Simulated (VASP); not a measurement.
Crystal: Al3InAs4.

```
Al In As
1.0
     3.90053    0.00000    0.00000
     0.00000    3.90053    5.51618
     0.00000   -3.90053    5.51618
Al In As
3 1 4
Direct
  0.00000 0.00000 0.00000
  0.50000 0.50000 0.00000
  0.50000 0.00000 0.50000
  0.00000 0.50000 0.50000
  0.00000 0.87500 0.37500
  0.50000 0.37500 0.37500
  0.00000 0.37500 0.87500
  0.50000 0.87500 0.87500
```

- Program: VASP 6.6.1
- Task: relaxation of cell and atoms
- Functional: PBE
- Potentials or basis: VASP PAW PBE potentials, release 64 (Al, In_d, As)
- Cutoff: 600 eV
- k mesh: 4 × 4 × 4
- Occupations: gaussian, width 0.1 eV
- Spin: no spin polarisation

At the start: pressure 16.8 GPa; volume 20.98 Å³/atom.

Task: How do energy, volume and symmetry change on relaxing?

Result: Over 7 steps the energy falls by 216.5 meV/atom and the volume is 24.99 Å³/atom (+19.1 %); space group Amm2 (No. 38, to 0.1 Å) before and after.

Step by step:
```
step  energy change (eV)  largest force (eV/Å)  pressure (GPa)  volume (Å³)
   1              0.0000                2.4732           16.77       167.85
   2             -1.1504                0.0499           -5.98       227.04
   3             -1.6938                0.5731           -0.51       201.63
   4             -1.6937                0.5970           -0.30       200.92
   5             -1.7222                0.2798            0.03       199.60
   6             -1.7301                0.0948            0.35       198.46
   7             -1.7321                0.0291           -0.15       199.96
```

Final structure:
```
Al In As
1.0
     4.15063    0.00000    0.00000
     0.00000    4.13464    5.82581
     0.00000   -4.13464    5.82581
Al In As
3 1 4
Direct
  0.00000 0.99981 0.99981
  0.50000 0.49991 0.99937
  0.50000 0.99937 0.49991
  0.00000 0.50043 0.50043
  0.00000 0.89169 0.36992
  0.50000 0.36375 0.36375
  0.00000 0.36992 0.89169
  0.50000 0.87512 0.87512
```

Caveat: the volume moved by over 15 % at a fixed basis, so the end points are rough.

Run time: the PBE cell relaxation behind this (8 atoms in its input) took 4.8 min of wall time on one MPI rank of Intel Xeon 6975P-C (Granite Rapids). Command: `mpirun -np 1 vasp_std > vasp.out`. The host was shared with other jobs, which can slow a run.
